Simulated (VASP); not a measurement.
# Mg3Sn2N2 (I-4m2) in VASP: relaxation of cell and atoms with PBE

Aim: the relaxation of cell and atoms of Mg3Sn2N2 with PBE.

Program: VASP 6.6.1. These are calculated values, not measurements. Logs are shortened: lines on timing, memory, paths and dates and some standing lists are left out, and cuts for length are marked.

## Step 1: The cell of the first run

The structure is tetragonal, space group I-4m2 (No. 119). The conventional cell has a = 5.518 Å, b = 5.518 Å, c = 8.474 Å, α = 90.00°, β = 90.00°, γ = 90.00°. Within 1.9 Å of Mg (site symmetry 2mm) lie 1 N at 1.42 Å. Mg (site symmetry -4m2) has 4 Mg at 2.83 Å and 4 N at 2.87 Å and 4 Sn at 3.48 Å within 3.7 Å. Within 1.8 Å of Sn (site symmetry -4m2) lie 2 N at 1.33 Å. Within 3.7 Å of Sn (site symmetry -4m2) lie 4 Mg at 2.83 Å and 4 N at 2.87 Å and 4 Sn at 3.48 Å. Within 1.8 Å of N (site symmetry 2mm) lie 1 Sn at 1.33 Å and 1 Mg at 1.42 Å.

The cell was generated, and may not be a known phase.

## Step 2: Relaxation of cell and atoms, PBE

INCAR reads:

```
PREC     = Accurate       # precision mode
ENCUT    = 600            # plane-wave cutoff, eV
EDIFF    = 1E-6           # SCF threshold, eV
ISMEAR   = 0              # smearing method
SIGMA    = 0.2            # smearing width, eV
LREAL    = False          # projectors in reciprocal space
LASPH    = True           # aspherical terms in the spheres
NELM     = 60             # most SCF steps
ALGO     = Normal         # electronic algorithm
ISIF     = 3              # what is computed and relaxed
LWAVE    = False          # write WAVECAR
LCHARG   = False          # write CHGCAR
GGA      = PE             # functional
IBRION   = 2              # ionic algorithm
NSW      = 36             # ionic steps
EDIFFG   = -0.08          # ionic threshold
```

KPOINTS reads:

```
regular mesh
0
Gamma
  4 4 4
```

POSCAR reads:

```
Mg3Sn2N2
1.0
   -2.7592231900      2.7592231900      4.2370534200
    2.7592231900     -2.7592231900      4.2370534200
    2.7592231900      2.7592231900     -4.2370534200
Mg Sn N
3 2 2
Direct
    0.1747551000      0.1747551000      0.0000000000
    0.8252449000      0.8252449000      0.0000000000
    0.2500000000      0.7500000000      0.5000000000
    0.5000000000      0.5000000000      0.0000000000
    0.7500000000      0.2500000000      0.5000000000
    0.6572021000      0.6572021000      0.0000000000
    0.3427979000      0.3427979000      0.0000000000
```

Potentials or basis: VASP PAW PBE potentials, release 64 (Mg, Sn_d, N).

Run with:

```bash
cat potpaw_PBE.64/Mg/POTCAR potpaw_PBE.64/Sn_d/POTCAR potpaw_PBE.64/N/POTCAR > POTCAR
mpirun -np 1 vasp_std > vasp.out
```

OUTCAR:

```text
PREC = Accurate
   ENCUT = 600
   EDIFF = 1E-6
   ISMEAR = 0
   LREAL = False
   LASPH = True
   NELM = 60
   ISIF = 3
   GGA = PE
   IBRION = 2
   NSW = 36
   EDIFFG = -0.08

 ion  position               nearest neighbor table
   1  0.175  0.175  0.000-   7 1.42   4 2.76   5 2.83   3 2.83   3 2.83   5 2.83   2 2.96
   2  0.825  0.825  0.000-   6 1.42   4 2.76   5 2.83   3 2.83   5 2.83   3 2.83   1 2.96
   3  0.250  0.750  0.500-   2 2.83   1 2.83   2 2.83   1 2.83   4 3.48   4 3.48   4 3.48   4 3.48

   4  0.500  0.500  0.000-   6 1.33   7 1.33   1 2.76   2 2.76   3 3.48   5 3.48   3 3.48   5 3.48
                             3 3.48   5 3.48   3 3.48   5 3.48
   5  0.750  0.250  0.500-   2 2.83   1 2.83   2 2.83   1 2.83   4 3.48   4 3.48   4 3.48   4 3.48

   6  0.657  0.657  0.000-   4 1.33   2 1.42
   7  0.343  0.343  0.000-   4 1.33   1 1.42

 -----------------------------------------------------------------------------
|                                                                             |
|           W    W    AA    RRRRR   N    N  II  N    N   GGGG   !!!           |
|           W    W   A  A   R    R  NN   N  II  NN   N  G    G  !!!           |
|           W    W  A    A  R    R  N N  N  II  N N  N  G       !!!           |
|           W WW W  AAAAAA  RRRRR   N  N N  II  N  N N  G  GGG   !            |
|           WW  WW  A    A  R   R   N   NN  II  N   NN  G    G                |
|           W    W  A    A  R    R  N    N  II  N    N   GGGG   !!!           |
|                                                                             |
|     The distance between some ions is very small. Please check the          |
|     nearest-neighbor list in the OUTCAR file.                               |
|     I HOPE YOU KNOW WHAT YOU ARE DOING!                                     |
|                                                                             |
 -----------------------------------------------------------------------------

  LATTYP: Found a body centered tetragonal cell.
 ALAT       =     5.5184463800
 C/A-ratio  =     1.5355964807

  Lattice vectors:

 A1 = (  -2.7592231900,   2.7592231900,   4.2370534200)
 A2 = (   2.7592231900,  -2.7592231900,   4.2370534200)
 A3 = (   2.7592231900,   2.7592231900,  -4.2370534200)

Analysis of symmetry for initial positions (statically):
=====================================================================
 Subroutine PRICEL returns:
 Original cell was already a primitive cell.

 Routine SETGRP: Setting up the symmetry group for a
 body centered tetragonal supercell.

 Subroutine GETGRP returns: Found  8 space group operations
 (whereof  8 operations were pure point group operations)
[... 145 lines left out ...]
 conjugate gradient relaxation of ions
 non-spin polarized calculation
 Gauss-broadening in eV      SIGMA  =   0.20
  energy-cutoff  :      600.00
  volume of cell :      129.03
 maximum number of plane-waves:      4328
 NGX is ok and might be reduce to    48

--------------------------------------- Ionic step        1  -------------------------------------------

 number of electron      43.9999992 magnetization

 Free energy of the ion-electron system (eV)
  ---------------------------------------------------
  ext. energy  EPLUGINS =         0.00000000
  ---------------------------------------------------
  free energy    TOTEN  =         9.53699071 eV

  energy without entropy =        9.60600132  energy(sigma->0) =        9.57149602

------------------------ aborting loop because EDIFF is reached ----------------------------------------

  FORCE on cell =-STRESS in cart. coord.  units (eV):
  Direction    XX          YY          ZZ          XY          YZ          ZX
  --------------------------------------------------------------------------------------
  -------------------------------------------------------------------------------------
  Total        9.0725353      9.0725353    249.1455513      0.0000000     -0.0000000      0.0000000
  in kB      112.6527125    112.6527125   3093.6140082      0.0000000     -0.0000000      0.0000000
  external PRESSURE =    1106.3064778 kB  Pullay stress =       0.0000000 kB
[... 426 lines left out ...]
 VOLUME and BASIS-vectors are now :
 -----------------------------------------------------------------------------
  energy-cutoff  :      600.00
  volume of cell :      395.80
      direct lattice vectors                 reciprocal lattice vectors
    -2.931746844  2.931746844 11.512342078     0.000000000  0.170546785  0.043431649
     2.931746844 -2.931746844 11.512342078     0.170546785  0.000000000  0.043431649
     2.931746844  2.931746844-11.512342078     0.170546785  0.170546785  0.000000000

 POSITION                                       TOTAL-FORCE (eV/Angst)
 -----------------------------------------------------------------------------------
      2.93175      2.93175    -10.89061         0.000000     -0.000000     25.231487
      2.93175      2.93175     10.89061         0.000000     -0.000000    -25.231487
      2.93175      0.00000      5.75617        -0.000000      0.000000      0.000000
      2.93175      2.93175      0.00000        -0.000000      0.000000      0.000000
      0.00000      2.93175      5.75617        -0.000000      0.000000      0.000000
      0.00000      0.00000     20.36904        -0.000000      0.000000      0.111670
      2.93175      2.93175     -8.85670        -0.000000      0.000000     -0.111670
 -----------------------------------------------------------------------------------
    total drift:                                0.000001     -0.000001     -0.000000
[... 813 lines left out ...]
     25      10.5234      0.00000
     26      10.5333      0.00000

[... ionic steps 4 to 22 ...]

--------------------------------------- Ionic step       23  -------------------------------------------

 number of electron      44.0000011 magnetization

------------------------ aborting loop because EDIFF is reached ----------------------------------------
[... 77 lines left out ...]
--------------------------------------- Ionic step       25  -------------------------------------------

 number of electron      44.0000011 magnetization

 Free energy of the ion-electron system (eV)
  ---------------------------------------------------
  ext. energy  EPLUGINS =         0.00000000
  ---------------------------------------------------
  free energy    TOTEN  =       -27.68360037 eV

  energy without entropy =      -27.62724810  energy(sigma->0) =      -27.65542424

 E-fermi :   5.4632     XC(G=0):  -9.5748

 val. band max:        5.4622990194   @ k =   0.5000   0.5000   0.0000
 cond. band min:       5.4897137962   @ k =   0.5000   0.2500   0.0000
 fundamental gap:      0.0274147768
 Fermi energy:         5.4631632580
[... 409 lines left out ...]
  FREE ENERGIE OF THE ION-ELECTRON SYSTEM (eV)
  ---------------------------------------------------
  free  energy   TOTEN  =       -27.6836003706 eV

  energy  without entropy=      -27.6272481026  energy(sigma->0) =      -27.65542424

 reached required accuracy - stopping structural energy minimisation
```

OSZICAR:

```text
N       E                     dE             d eps       ncg     rms          rms(c)
DAV:   1     0.516068511556E+03    0.51607E+03   -0.23234E+04   676   0.228E+03
DAV:   2     0.912500077639E+02   -0.42482E+03   -0.41779E+03   684   0.556E+02
DAV:   3    -0.623202603467E+01   -0.97482E+02   -0.95950E+02   832   0.224E+02
[... 295 lines left out ...]
DAV:   1    -0.276840552832E+02   -0.14624E-02   -0.29854E-01   680   0.421E+00    0.189E-01
DAV:   2    -0.276838366370E+02    0.21865E-03   -0.75792E-03   760   0.738E-01    0.910E-02
DAV:   3    -0.276836154780E+02    0.22116E-03   -0.58542E-04   898   0.298E-01    0.298E-02
DAV:   4    -0.276835999606E+02    0.15517E-04   -0.11532E-04  1006   0.899E-02    0.892E-03
DAV:   5    -0.276836003706E+02   -0.41001E-06   -0.85872E-06   742   0.212E-02
  25 F= -.27683600E+02 E0= -.27655424E+02  d E =-.100747E-02
```

CONTCAR:

```text
Mg3Sn2N2
   1.00000000000000
    -2.1136063695659835    2.1136063695659835    7.3558768002316555
     2.1136063695659835   -2.1136063695659835    7.3558768002316555
     2.1136063695659835    2.1136063695659835   -7.3558768002316555
  Mg              Sn              N
     3     2     2
Direct
     0.0882544467402319    0.0882544467402319    0.0000000000000000
     0.9117455532597681    0.9117455532597681    0.0000000000000000
     0.2500000000000000    0.7500000000000000    0.5000000000000000
     0.5000000000000000    0.5000000000000000    0.0000000000000000
     0.7500000000000000    0.2500000000000000    0.5000000000000000
     0.7786252286238622    0.7786252286238622    0.0000000000000000
     0.2213747713761376    0.2213747713761376    0.0000000000000000

  0.00000000E+00  0.00000000E+00  0.00000000E+00
  0.00000000E+00  0.00000000E+00  0.00000000E+00
  0.00000000E+00  0.00000000E+00  0.00000000E+00
  0.00000000E+00  0.00000000E+00  0.00000000E+00
  0.00000000E+00  0.00000000E+00  0.00000000E+00
  0.00000000E+00  0.00000000E+00  0.00000000E+00
  0.00000000E+00  0.00000000E+00  0.00000000E+00
```

Wall time 12 min (1 thread of Intel Xeon 6975P-C (Granite Rapids), shared host); peak memory 0.38 GiB.

Results:

| Quantity | Value |
| --- | --- |
| Free energy | -27.6836 eV |
| Relaxed volume | 18.78 Å³/atom |
| Relaxed cell | a = 7.940 Å, b = 7.940 Å, c = 7.940 Å, α = 149.12°, β = 149.12°, γ = 44.23° |
| Space group after relaxing (to 0.1 Å) | I-4m2 (No. 119) |
| Pressure after relaxing | 0.1 GPa |
| Largest force after relaxing | 0.056 eV/Å |
| Band gap on the k mesh | zero (bands 22 and 23 overlap by 0.18 eV) |

Forces in eV/Å, atoms in the order of the input:
```
Mg   0.000  0.000  0.043
Mg   0.000  0.000 -0.043
Mg   0.000  0.000  0.000
Sn   0.000  0.000  0.000
Sn   0.000  0.000  0.000
N    0.000  0.000  0.056
N    0.000  0.000 -0.056
```

Final structure:
```
Mg Sn N
1.0
    -2.11361    2.11361    7.35588
     2.11361   -2.11361    7.35588
     2.11361    2.11361   -7.35588
Mg Sn N
3 2 2
Direct
  0.08825 0.08825 0.00000
  0.91175 0.91175 0.00000
  0.25000 0.75000 0.50000
  0.50000 0.50000 0.00000
  0.75000 0.25000 0.50000
  0.77863 0.77863 0.00000
  0.22137 0.22137 0.00000
```

Caveat: a cell axis changed by over 15 % at a fixed basis, so the end point is rough; spin-orbit coupling is left out, which moves the levels of the heavy elements; the relaxation stopped at a loose force limit of 0.08 eV/Å, so its end isn't a converged minimum.

The gap in the log of VASP goes by the Fermi energy; the results here count the filled bands.